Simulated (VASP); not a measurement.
Here is a VASP 6.6.1 calculation.

Contents of INCAR:

```
SYSTEM = Al
ALGO = Normal ; EDIFF = 1E-8
ENCUT = 400 ; GGA = PE
GGA_COMPAT = .FALSE. ; ISIF = 2
ISMEAR = -1 ; LASPH = .TRUE.
LCHARG = .FALSE. ; LEFG = .TRUE.
LREAL = .FALSE. ; LWAVE = .FALSE.
NBANDS = 8 ; NELM = 120
PREC = Accurate ; SIGMA = 0.05
```

File KPOINTS:

```
k-points
0
G
  15 15 15
  0 0 0
```

File POSCAR:

```
Al
1.0
    2.7433027372      0.0000000000      0.0000000000
    0.0000000000      2.7433027372      0.0000000000
    0.0000000000      0.0000000000      2.7433027372
Al
1
Direct
    0.0000000000      0.0000000000      0.0000000000
```

Potentials or basis: VASP PAW PBE potentials, release 64 (Al).

Run with:

```console
$ cat potpaw_PBE.64/Al/POTCAR > POTCAR
$ mpirun -np 1 vasp_std > vasp.out
```

(1) What does it give for the pressure?

Answers

(1) -1.3 GPa.

Caveat: without QUAD_EFG the Cq values of the log hold for a quadrupole moment of 1 mb, not for the nuclei.

Time and hardware: the VASP run behind this needed 18 s of wall time on one MPI rank of AMD EPYC 7R13. The host was shared, so the time is rough.
